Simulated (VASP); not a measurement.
# P (R-3m) in VASP: single point with PBE

Aim: the single point of P with PBE.

Program: VASP 6.6.1. These are calculated values, not measurements. Logs are shortened: lines on timing, memory, paths and dates and some standing lists are left out, and cuts for length are marked.

**1. The cell of the first run**

It takes space group R-3m (No. 166, trigonal). The conventional cell has a = 3.479 Å, b = 3.479 Å, c = 10.145 Å, α = 90.00°, β = 90.00°, γ = 120.00°. P (site symmetry 3m) has 6 P at 2.32 to 3.00 Å within 3.1 Å.

**2. Single point, PBE (17.72 Å³/atom)**

Contents of INCAR:

```
SYSTEM = P
PREC = Accurate ; ENCUT = 520
EDIFF = 1E-6 ; ISMEAR = 0
SIGMA = 0.1 ; LREAL = .FALSE.
LASPH = .TRUE. ; NELM = 80
ALGO = Normal ; ISIF = 2
LWAVE = .FALSE. ; LCHARG = .FALSE.
GGA = PE ; NBANDS = 12
```

Contents of KPOINTS:

```
Automatic mesh
0
G
  18 18 18
  0 0 0
```

Contents of POSCAR:

```
P
1.0
    1.7393899281      1.0042372432      3.3817758375
   -1.7393899281      1.0042372432      3.3817758375
    0.0000000000     -2.0084744865      3.3817758375
P
2
Direct
    0.2238065070      0.2238065070      0.2238065070
    0.7761934930      0.7761934930      0.7761934930
```

Potentials or basis: VASP PAW PBE potentials, release 64 (P).

The run is started by

```sh
$ cat potpaw_PBE.64/P/POTCAR > POTCAR
$ mpirun -np 1 vasp_std > vasp.out
```

OUTCAR:

```text
SYSTEM = P
   PREC = Accurate
   ENCUT = 520
   EDIFF = 1E-6
   ISMEAR = 0
   LREAL = .FALSE.
   LASPH = .TRUE.
   NELM = 80
   ISIF = 2
   GGA = PE

 ion  position               nearest neighbor table
   1  0.224  0.224  0.224-   2 2.32   2 2.32   2 2.32
   2  0.776  0.776  0.776-   1 2.32   1 2.32   1 2.32

  LATTYP: Found a trigonal (rhomboedric) cell.
 ALAT       =     3.9332400865
 COS(alpha) =     0.6088683283

  Lattice vectors:

 A1 = (   1.7393899281,   1.0042372432,   3.3817758375)
 A2 = (  -1.7393899281,   1.0042372432,   3.3817758375)
 A3 = (   0.0000000000,  -2.0084744865,   3.3817758375)

Analysis of symmetry for initial positions (statically):
=====================================================================
 Subroutine PRICEL returns:
 Original cell was already a primitive cell.

 Routine SETGRP: Setting up the symmetry group for a
 trigonal (rhombohedral) supercell.

 Subroutine GETGRP returns: Found 12 space group operations
 (whereof 12 operations were pure point group operations)
 out of a pool of 12 trial point group operations.

The static configuration has the point symmetry D_3d.

Analysis of symmetry for dynamics (positions and initial velocities):
=====================================================================
 Subroutine PRICEL returns:
 Original cell was already a primitive cell.

 Routine SETGRP: Setting up the symmetry group for a
 trigonal (rhombohedral) supercell.

 Subroutine GETGRP returns: Found 12 space group operations
 (whereof 12 operations were pure point group operations)
 out of a pool of 12 trial point group operations.

The dynamic configuration has the point symmetry D_3d.

 Subroutine INISYM returns: Found 12 space group operations
 (whereof 12 operations are pure point group operations),
 and found     1 'primitive' translations

----------------------------------------------------------------------------------------

                                     Primitive cell

  volume of cell :      35.4429

  direct lattice vectors                    reciprocal lattice vectors
     1.739389928  1.004237243  3.381775838     0.287457109  0.165963439  0.098567542
    -1.739389928  1.004237243  3.381775838    -0.287457109  0.165963439  0.098567542
     0.000000000 -2.008474486  3.381775838     0.000000000 -0.331926878  0.098567542

  length of vectors
     3.933240086  3.933240086  3.933240086     0.346252817  0.346252817  0.346252817

  position of ions in fractional coordinates (direct lattice)
     0.223806507  0.223806507  0.223806507
     0.776193493  0.776193493  0.776193493

  ion indices of the primitive-cell ions
   primitive index   ion index
                 1           1
                 2           2

----------------------------------------------------------------------------------------

 KPOINTS: Automatic mesh

Automatic generation of k-mesh.
 Grid dimensions read from file:
 generate k-points for:   18   18   18

 Generating k-lattice:

  Cartesian coordinates                     Fractional coordinates (reciprocal lattice)
     0.015969839  0.009220191  0.005475975     0.055555556 -0.000000000  0.000000000
    -0.015969839  0.009220191  0.005475975    -0.000000000  0.055555556  0.000000000
     0.000000000 -0.018440382  0.005475975     0.000000000  0.000000000  0.055555556

  Length of vectors
     0.019236268  0.019236268  0.019236268

  Shift w.r.t. Gamma in fractional coordinates (k-lattice)
     0.000000000  0.000000000  0.000000000

 Subroutine IBZKPT returns following result:
 ===========================================

 Found    580 irreducible k-points:

 Following reciprocal coordinates:
            Coordinates               Weight
  0.000000  0.000000  0.000000      1.000000
  0.055556  0.000000  0.000000      6.000000
  0.111111  0.000000  0.000000      6.000000
  0.166667  0.000000  0.000000      6.000000
  0.222222  0.000000  0.000000      6.000000
  0.277778  0.000000  0.000000      6.000000
[... 16 lines left out ...]
 -0.277778  0.055556 -0.000000     12.000000
 -0.222222  0.055556 -0.000000     12.000000
 [... further k-points ...]
   k-points           NKPTS =    580   k-points in BZ     NKDIM =    580   number of bands    NBANDS=     12
   number of dos      NEDOS =    301   number of ions     NIONS =      2
   total plane-waves  NPLWV =  27000
   dimension x,y,z NGX =    30 NGY =   30 NGZ =   30
   dimension x,y,z NGXF=    60 NGYF=   60 NGZF=   60
   ions per type =               2
   NGX,Y,Z   is equivalent  to a cutoff of  12.68, 12.68, 12.68 a.u.
   NGXF,Y,Z  is equivalent  to a cutoff of  25.36, 25.36, 25.36 a.u.
 SYSTEM =  P
   PREC   = accura    normal or accurate (medium, high low for compatibility)
   ISTART =      0    job   : 0-new  1-cont  2-samecut
   ICHARG =      2    charge: 1-file 2-atom 10-const
   ISPIN  =      1    spin polarized calculation?
   LNONCOLLINEAR =      F non collinear calculations
   LSORBIT =      F    spin-orbit coupling
   LASPH  =      T    aspherical Exc in radial PAW
   ENCUT  =  520.0 eV  38.22 Ry    6.18 a.u.   7.31  7.31  7.31*2*pi/ulx,y,z
   NELM   =     80;   NELMIN=  2; NELMDL= -5     # of ELM steps
   EDIFF  = 0.1E-05   stopping-criterion for ELM
   LREAL  =      F    real-space projection
   EDIFFG = 0.1E-04   stopping-criterion for IOM
   NSW    =      0    number of steps for IOM
   IBRION =     -1    ionic relax: 0-MD 1-quasi-New 2-CG
   NFREE  =      0    steps in history (QN), initial steepest desc. (CG)
   ISIF   =      2    stress and relaxation
   ISYM   =      2    0-nonsym 1-usesym 2-fastsym
   POTIM  = 0.5000    time-step for ionic-motion
   TEBEG  =    0.0;   TEEND  =   0.0 temperature during run
   PSTRESS=    0.0 pullay stress
   NELECT =      10.0000    total number of electrons
   NUPDOWN=      -1.0000    fix difference up-down
   EMIN   =  10.00;   EMAX   =-10.00  energy-range for DOS
   EFERMI =   0.00;   METHOD = LEGACY
   ISMEAR =     0;   SIGMA  =   0.10  broadening in eV -4-tet -1-fermi 0-gaus
   EFERMI_NEDOS =   21; number of points for ismear=-14 and -15
   IALGO  =     38    algorithm
   IMIX   =      4    mixing-type and parameters
     AMIX     =   0.40;   BMIX     =  1.00
     AMIX_MAG =   1.60;   BMIX_MAG =  1.00
  volume/ion in A,a.u.               =      17.72       119.59
  Fermi-wavevector in a.u.,A,eV,Ry     =   1.073738  2.029071 15.686342  1.152914
  Thomas-Fermi vector in A             =   2.209546
   LORBIT       =      0    0 simple, 1 ext, 2 COOP (PROOUT), +10 PAW based schemes
   GGA     = PE    functional components
   LHFCALC =     F    Hartree Fock is set to
   AEXX    =    0.0000 exact exchange contribution
   IVDW    =     0    specifies the selected vdW correction
   LEPSILON=     F    determine dielectric tensor
   LRPA    =     F    only Hartree local field effects (RPA)
 non-spin polarized calculation
 Gauss-broadening in eV      SIGMA  =   0.10
  energy-cutoff  :      520.00
  volume of cell :       35.44
 maximum number of plane-waves:       978
 NGX is ok and might be reduce to    30

 number of electron      10.0000000 magnetization

 number of electron       9.9999999 magnetization

 Free energy of the ion-electron system (eV)
  ---------------------------------------------------
  ext. energy  EPLUGINS =         0.00000000
  ---------------------------------------------------
  free energy    TOTEN  =       -10.62027300 eV

  energy without entropy =      -10.61790967  energy(sigma->0) =      -10.61909133

 E-fermi :   7.8298     XC(G=0): -10.3083

 val. band max:        7.8247880464   @ k =  -0.4444   0.5000   0.4444
 cond. band min:       7.8318991892   @ k =   0.3889   0.2778   0.2222
 fundamental gap:      0.0071111428
 Fermi energy:         7.8298264805

 k-point     1 :       0.0000    0.0000    0.0000
  band No.  band energies     occupation
      1      -8.0693      2.00000
      2       3.1532      2.00000
      3       4.5062      2.00000
      4       5.1096      2.00000
      5       5.1096      2.00000
      6       8.8918      0.00000
      7      10.1482      0.00000
      8      10.1482      0.00000
      9      14.0682      0.00000
     10      14.0682      0.00000
     11      15.4100      0.00000
     12      15.4414      0.00000

 k-point     2 :       0.0556    0.0000    0.0000
  band No.  band energies     occupation
      1      -8.0218      2.00000
      2       2.9264      2.00000
      3       4.5696      2.00000
      4       5.0217      2.00000
      5       5.0574      2.00000
      6       9.1040      0.00000
      7      10.1132      0.00000
      8      10.1789      0.00000
      9      13.6826      0.00000
     10      13.8279      0.00000
     11      14.6002      0.00000
     12      15.8809      0.00000

 k-point     3 :       0.1111    0.0000    0.0000
  band No.  band energies     occupation
      1      -7.8797      2.00000
      2       2.3374      2.00000
      3       4.4587      2.00000
      4       4.9165      2.00000
      5       5.1219      2.00000
      6       9.3734      0.00000
      7      10.1845      0.00000
      8      10.2135      0.00000
      9      12.9171      0.00000
     10      13.5718      0.00000
     11      14.1311      0.00000
     12      16.7746      0.00000
[... 286 lines left out ...]
 k-point    23 :      -0.2778    0.0556   -0.0000
  band No.  band energies     occupation
      1      -6.6717      2.00000
      2      -0.8216      2.00000
      3       3.8794      2.00000
      4       4.3810      2.00000
      5       5.9986      2.00000
      6       8.3708      0.00000
      7       8.8752      0.00000
      8       9.8245      0.00000
      9      13.5383      0.00000
     10      14.3452      0.00000
     11      16.0569      0.00000
     12      19.9078      0.00000

 k-point    24 :      -0.2222    0.0556   -0.0000
  band No.  band energies     occupation
      1      -7.1211      2.00000
      2       0.1609      2.00000
      3       4.0654      2.00000
      4       4.4449      2.00000
      5       5.6676      2.00000
      6       8.7748      0.00000
      7       9.4507      0.00000
      8      10.0276      0.00000
      9      13.0388      0.00000
     10      13.8289      0.00000
     11      15.0447      0.00000
     12      18.7882      0.00000

 [... further k-points ...]

------------------------ aborting loop because EDIFF is reached ----------------------------------------

  FORCE on cell =-STRESS in cart. coord.  units (eV):
  Direction    XX          YY          ZZ          XY          YZ          ZX
  --------------------------------------------------------------------------------------
  -------------------------------------------------------------------------------------
  Total       -0.5748829     -0.5748829     -0.5120472      0.0000000      0.0000000      0.0000000
  in kB      -25.9872700    -25.9872700    -23.1468161      0.0000000      0.0000000      0.0000000
  external PRESSURE =     -25.0404520 kB  Pullay stress =       0.0000000 kB

 VOLUME and BASIS-vectors are now :
 -----------------------------------------------------------------------------
  energy-cutoff  :      520.00
  volume of cell :       35.44
      direct lattice vectors                 reciprocal lattice vectors
     1.739389928  1.004237243  3.381775838     0.287457109  0.165963439  0.098567542
    -1.739389928  1.004237243  3.381775838    -0.287457109  0.165963439  0.098567542
     0.000000000 -2.008474486  3.381775838     0.000000000 -0.331926878  0.098567542

 POSITION                                       TOTAL-FORCE (eV/Angst)
 -----------------------------------------------------------------------------------
      0.00000     -0.00000      2.27059         0.000000      0.000000     -0.050637
      0.00000     -0.00000      7.87474         0.000000     -0.000000      0.050637
 -----------------------------------------------------------------------------------
    total drift:                               -0.000000     -0.000000      0.000000

  FREE ENERGIE OF THE ION-ELECTRON SYSTEM (eV)
  ---------------------------------------------------
  free  energy   TOTEN  =       -10.6202729997 eV

  energy  without entropy=      -10.6179096697  energy(sigma->0) =      -10.61909133
```

It took 4.6 min on 1 thread of Intel Xeon 6975P-C (Granite Rapids), shared host; peak memory 0.31 GiB.

What came out:

```
Free energy            : -10.6203 eV
Pressure               : -2.5 GPa
Largest force          : 0.051 eV/Å
Band gap on the k mesh : zero (bands 5 and 6 overlap by 0.81 eV)
```

Forces on the atoms (eV/Å):
```
P    0.000  0.000 -0.051
P    0.000  0.000  0.051
```
